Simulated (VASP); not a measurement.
# FePt (P4mm) in VASP: single point with PBEsol

Aim: the single point of FePt with PBEsol.

Program: VASP 6.6.1. These are calculated values, not measurements. Logs are shortened: lines on timing, memory, paths and dates and some standing lists are left out, and cuts for length are marked.

**1. The cell of the first run**

It takes space group P4mm (No. 99, tetragonal). Conventional cell: a = 2.687 Å, b = 2.687 Å, c = 13.152 Å, α = 90.00°, β = 90.00°, γ = 90.00°. Fe (site symmetry 4mm) has 4 Pt at 2.66 Å and 4 Fe at 2.69 Å within 3.5 Å. Within 3.5 Å of Fe (site symmetry 4mm) lie 8 Pt at 2.66 Å and 4 Fe at 2.69 Å. Fe (site symmetry 4mm) has 8 Pt at 2.66 Å and 4 Fe at 2.69 Å within 3.5 Å. Pt (site symmetry 4mm) has 8 Fe at 2.66 Å and 4 Pt at 2.69 Å within 3.5 Å. Pt (site symmetry 4mm) has 8 Fe at 2.66 Å and 4 Pt at 2.69 Å within 3.5 Å. Within 3.5 Å of Pt (site symmetry 4mm) lie 4 Fe at 2.66 Å and 4 Pt at 2.69 Å.

**2. Single point, PBEsol, collinear spin, ferromagnetic start (the distance across one plane changed)**

INCAR

```
ALGO = Normal
EDIFF = 1E-6
ENCUT = 520
GGA = PS
ISIF = 2
ISMEAR = 0
ISPIN = 2
KPAR = 4
LASPH = True
LCHARG = True
LMAXMIX = 4
LORBIT = 11
LREAL = False
LVHAR = True
LWAVE = False
MAGMOM = 3.17 3.17 3.17 0.41 0.41 0.41
NBANDS = 40
NELM = 150
PREC = Accurate
SIGMA = 0.15
```

KPOINTS

```
k-points
0
Gamma
  22 22 6
```

POSCAR

```
FePt
1.0
   -2.6867994532      0.0000000000      0.0000000000
    0.0000000000     -2.6867994532      0.0000000000
    0.0000000000      0.0000000000     13.1518252874
Fe Pt
3 3
Direct
    0.5000000000      0.5000000000      0.0706466889
    0.5000000000      0.5000000000      0.3532899734
    0.5000000000      0.5000000000      0.6359332579
    1.0000000000      0.0000000000      0.2119683312
    1.0000000000      0.0000000000      0.4946116156
    1.0000000000      0.0000000000      0.7772549001
```

Potentials or basis: VASP PAW PBE potentials, release 64 (Fe, Pt).

Run with:

```sh
cat potpaw_PBE.64/Fe/POTCAR potpaw_PBE.64/Pt/POTCAR > POTCAR
mpirun -np 4 vasp_std > vasp.out
```

OUTCAR:

```text
EDIFF = 1E-6
   ENCUT = 520
   GGA = PS
   ISIF = 2
   ISMEAR = 0
   ISPIN = 2
   LASPH = True
   LORBIT = 11
   LREAL = False
   NELM = 150
   PREC = Accurate

 ion  position               nearest neighbor table
   1  0.500  0.500  0.071-   4 2.66   4 2.66   4 2.66   4 2.66
   2  0.500  0.500  0.353-   5 2.66   5 2.66   5 2.66   5 2.66   4 2.66   4 2.66   4 2.66   4 2.66

   3  0.500  0.500  0.636-   6 2.66   6 2.66   6 2.66   6 2.66   5 2.66   5 2.66   5 2.66   5 2.66

   4  0.000  0.000  0.212-   2 2.66   2 2.66   2 2.66   2 2.66   1 2.66   1 2.66   1 2.66   1 2.66

   5  0.000  0.000  0.495-   2 2.66   2 2.66   2 2.66   2 2.66   3 2.66   3 2.66   3 2.66   3 2.66

   6  0.000  0.000  0.777-   3 2.66   3 2.66   3 2.66   3 2.66

  LATTYP: Found a simple tetragonal cell.
 ALAT       =     2.6867994532
 C/A-ratio  =     4.8949783996

  Lattice vectors:

 A1 = (  -2.6867994532,   0.0000000000,   0.0000000000)
 A2 = (   0.0000000000,  -2.6867994532,   0.0000000000)
 A3 = (   0.0000000000,   0.0000000000,  13.1518252874)

Analysis of symmetry for initial positions (statically):
=====================================================================
 Subroutine PRICEL returns:
 Original cell was already a primitive cell.

 Routine SETGRP: Setting up the symmetry group for a
 simple tetragonal supercell.

 Subroutine GETGRP returns: Found  8 space group operations
 (whereof  8 operations were pure point group operations)
 out of a pool of 16 trial point group operations.

The static configuration has the point symmetry C_4v.

Analysis of symmetry for dynamics (positions and initial velocities):
=====================================================================
 Subroutine PRICEL returns:
 Original cell was already a primitive cell.

 Routine SETGRP: Setting up the symmetry group for a
 simple tetragonal supercell.

 Subroutine GETGRP returns: Found  8 space group operations
 (whereof  8 operations were pure point group operations)
 out of a pool of 16 trial point group operations.

The dynamic configuration has the point symmetry C_4v.

Analysis of structural, dynamic, and magnetic symmetry:
=====================================================================
 Subroutine PRICEL returns:
 Original cell was already a primitive cell.

 Routine SETGRP: Setting up the symmetry group for a
 simple tetragonal supercell.

 Subroutine GETGRP returns: Found  8 space group operations
 (whereof  8 operations were pure point group operations)
 out of a pool of 16 trial point group operations.

The overall configuration has the point symmetry C_4v.

 Subroutine INISYM returns: Found  8 space group operations
 (whereof  8 operations are pure point group operations),
 and found     1 'primitive' translations

----------------------------------------------------------------------------------------

                                     Primitive cell

  volume of cell :      94.9416

  direct lattice vectors                    reciprocal lattice vectors
    -2.686799453  0.000000000  0.000000000    -0.372190042  0.000000000  0.000000000
     0.000000000 -2.686799453  0.000000000     0.000000000 -0.372190042  0.000000000
     0.000000000  0.000000000 13.151825287     0.000000000  0.000000000  0.076035073

  length of vectors
     2.686799453  2.686799453 13.151825287     0.372190042  0.372190042  0.076035073

  position of ions in fractional coordinates (direct lattice)
     0.500000000  0.500000000  0.070646689
     0.500000000  0.500000000  0.353289973
     0.500000000  0.500000000  0.635933258
     0.000000000  0.000000000  0.211968331
     0.000000000  0.000000000  0.494611616
     0.000000000  0.000000000  0.777254900

  ion indices of the primitive-cell ions
   primitive index   ion index
                 1           1
                 2           2
                 3           3
                 4           4
                 5           5
                 6           6

[... 51 lines left out ...]
  0.090909  0.090909  0.000000      4.000000
 [... further k-points ...]
   k-points           NKPTS =    312   k-points in BZ     NKDIM =    312   number of bands    NBANDS=     40
   number of dos      NEDOS =    301   number of ions     NIONS =      6
   total plane-waves  NPLWV =  39200
   dimension x,y,z NGX =    20 NGY =   20 NGZ =   98
   dimension x,y,z NGXF=    40 NGYF=   40 NGZF=  196
   ions per type =               3   3
   NGX,Y,Z   is equivalent  to a cutoff of  12.38, 12.38, 12.39 a.u.
   NGXF,Y,Z  is equivalent  to a cutoff of  24.75, 24.75, 24.78 a.u.
 SYSTEM =  unknown system
   PREC   = accura    normal or accurate (medium, high low for compatibility)
   ISTART =      0    job   : 0-new  1-cont  2-samecut
   ICHARG =      2    charge: 1-file 2-atom 10-const
   ISPIN  =      2    spin polarized calculation?
   LNONCOLLINEAR =      F non collinear calculations
   LSORBIT =      F    spin-orbit coupling
   LASPH  =      T    aspherical Exc in radial PAW
   ENCUT  =  520.0 eV  38.22 Ry    6.18 a.u.   5.00  5.00 24.45*2*pi/ulx,y,z
   NELM   =    150;   NELMIN=  2; NELMDL= -5     # of ELM steps
   EDIFF  = 0.1E-05   stopping-criterion for ELM
   LREAL  =      F    real-space projection
   EDIFFG = 0.1E-04   stopping-criterion for IOM
   NSW    =      0    number of steps for IOM
   IBRION =     -1    ionic relax: 0-MD 1-quasi-New 2-CG
   NFREE  =      0    steps in history (QN), initial steepest desc. (CG)
   ISIF   =      2    stress and relaxation
   ISYM   =      2    0-nonsym 1-usesym 2-fastsym
   POTIM  = 0.5000    time-step for ionic-motion
   TEBEG  =    0.0;   TEEND  =   0.0 temperature during run
   PSTRESS=    0.0 pullay stress
   NELECT =      54.0000    total number of electrons
   NUPDOWN=      -1.0000    fix difference up-down
   EMIN   =  10.00;   EMAX   =-10.00  energy-range for DOS
   EFERMI =   0.00;   METHOD = LEGACY
   ISMEAR =     0;   SIGMA  =   0.15  broadening in eV -4-tet -1-fermi 0-gaus
   EFERMI_NEDOS =   21; number of points for ismear=-14 and -15
   IALGO  =     38    algorithm
   IMIX   =      4    mixing-type and parameters
     AMIX     =   0.40;   BMIX     =  1.00
     AMIX_MAG =   1.60;   BMIX_MAG =  1.00
  volume/ion in A,a.u.               =      15.82       106.78
  Fermi-wavevector in a.u.,A,eV,Ry     =   1.356398  2.563221 25.032221  1.839816
  Thomas-Fermi vector in A             =   2.483405
   LORBIT       =     11    0 simple, 1 ext, 2 COOP (PROOUT), +10 PAW based schemes
   GGA     = PS    functional components
   LHFCALC =     F    Hartree Fock is set to
   AEXX    =    0.0000 exact exchange contribution
   IVDW    =     0    specifies the selected vdW correction
   LEPSILON=     F    determine dielectric tensor
   LRPA    =     F    only Hartree local field effects (RPA)
 spin polarized calculation
 Gauss-broadening in eV      SIGMA  =   0.15
  energy-cutoff  :      520.00
  volume of cell :       94.94
 maximum number of plane-waves:      2592
 NGX is ok and might be reduce to    20

 number of electron      54.0000018 magnetization      10.0595249

 number of electron      54.0000012 magnetization       9.8663913

 Free energy of the ion-electron system (eV)
  ---------------------------------------------------
  ext. energy  EPLUGINS =         0.00000000
  ---------------------------------------------------
  free energy    TOTEN  =       -46.81382578 eV

  energy without entropy =      -46.76014036  energy(sigma->0) =      -46.78698307

 E-fermi :   6.8168     XC(G=0): -12.1783

 val. band max:        6.8159879254   @ k =   0.4091   0.0909   0.0000
 cond. band min:       6.8181632907   @ k =   0.4545   0.1818   0.3333
 fundamental gap:      0.0021753653
 Fermi energy:         6.8167518588

 spin component 1

 k-point     1 :       0.0000    0.0000    0.0000
  band No.  band energies     occupation
      1      -2.7825      1.00000
      2      -1.9713      1.00000
      3      -0.8215      1.00000
      4       0.3927      1.00000
      5       0.4678      1.00000
      6       0.6817      1.00000
[... 997 lines left out ...]
     38      17.7006      0.00000
     39      17.8398      0.00000

 [... further k-points ...]

 spin component 2

 k-point     1 :       0.0000    0.0000    0.0000
  band No.  band energies     occupation
      1      -2.6079      1.00000
      2      -1.8146      1.00000
      3      -0.6914      1.00000
      4       0.8059      1.00000
      5       0.9267      1.00000
      6       0.9610      1.00000
[... 997 lines left out ...]
     38      18.2241      0.00000
     39      18.3428      0.00000

 [... further k-points ...]

 [bands above 39 left out]

------------------------ aborting loop because EDIFF is reached ----------------------------------------

  FORCE on cell =-STRESS in cart. coord.  units (eV):
  Direction    XX          YY          ZZ          XY          YZ          ZX
  --------------------------------------------------------------------------------------
  -------------------------------------------------------------------------------------
  Total       -2.8705841     -2.8705841     -3.5138056      0.0000000     -0.0000000      0.0000000
  in kB      -48.4422519    -48.4422519    -59.2968710      0.0000000     -0.0000000      0.0000000
  external PRESSURE =     -52.0604583 kB  Pullay stress =       0.0000000 kB

 VOLUME and BASIS-vectors are now :
 -----------------------------------------------------------------------------
  energy-cutoff  :      520.00
  volume of cell :       94.94
      direct lattice vectors                 reciprocal lattice vectors
    -2.686799453  0.000000000  0.000000000    -0.372190042  0.000000000  0.000000000
     0.000000000 -2.686799453  0.000000000     0.000000000 -0.372190042  0.000000000
     0.000000000  0.000000000 13.151825287     0.000000000  0.000000000  0.076035073

 POSITION                                       TOTAL-FORCE (eV/Angst)
 -----------------------------------------------------------------------------------
     -1.34340     -1.34340      0.92913        -0.000000      0.000000     -0.073201
     -1.34340     -1.34340      4.64641        -0.000000      0.000000      0.076452
     -1.34340     -1.34340      8.36368        -0.000000      0.000000      0.734407
      0.00000      0.00000      2.78777         0.000000     -0.000000     -0.367960
      0.00000      0.00000      6.50505        -0.000000      0.000000     -0.105491
      0.00000      0.00000     10.22232        -0.000000     -0.000000     -0.264207
 -----------------------------------------------------------------------------------
    total drift:                                0.000000     -0.000000      0.000051

  FREE ENERGIE OF THE ION-ELECTRON SYSTEM (eV)
  ---------------------------------------------------
  free  energy   TOTEN  =       -46.8138257821 eV

  energy  without entropy=      -46.7601403607  energy(sigma->0) =      -46.78698307

 total charge

# of ion       s       p       d       tot
------------------------------------------
    1        0.395   0.329   6.105   6.829
    2        0.421   0.478   6.151   7.050
    3        0.417   0.472   6.130   7.018
    4        0.722   0.703   8.058   9.483
    5        0.724   0.702   8.067   9.493
    6        0.694   0.455   8.066   9.214
--------------------------------------------------
tot          3.371   3.139  42.577  49.087

 magnetization (x)

# of ion       s       p       d       tot
------------------------------------------
    1        0.009  -0.003   3.019   3.025
    2        0.002  -0.007   2.842   2.838
    3        0.004  -0.002   2.922   2.924
    4       -0.024  -0.067   0.413   0.323
    5       -0.024  -0.066   0.410   0.320
    6       -0.011  -0.016   0.338   0.311
--------------------------------------------------
tot         -0.044  -0.161   9.945   9.740
```

It took 12 min on 4 MPI ranks of Intel Xeon 6975P-C (Granite Rapids), shared host; peak memory 1.5 GiB.

What came out:

| Property | Result |
| --- | --- |
| Free energy | -46.8138 eV |
| Pressure | -5.2 GPa |
| Largest force | 0.734 eV/Å |
| Net moment | 9.87 μB per cell |
| Site moments | Fe +3.02, +2.84, +2.92; Pt +0.32, +0.31 (each value once) μB |
| Valence electrons inside the program's atomic spheres | Fe 6.83, 7.05, 7.02; Pt 9.48, 9.49, 9.21 |

Forces in eV/Å, atoms in the order of the input:
```
Fe   0.000  0.000 -0.073
Fe   0.000  0.000  0.076
Fe   0.000  0.000  0.734
Pt   0.000  0.000 -0.368
Pt   0.000  0.000 -0.105
Pt   0.000  0.000 -0.264
```

Caveat: the cell differs from its parent crystal (the distance across one plane changed); the cell stands under tension; the PAW data sets were made with another functional, which shifts forces and pressure a little; spin-orbit coupling is left out, which moves the levels of the heavy elements.
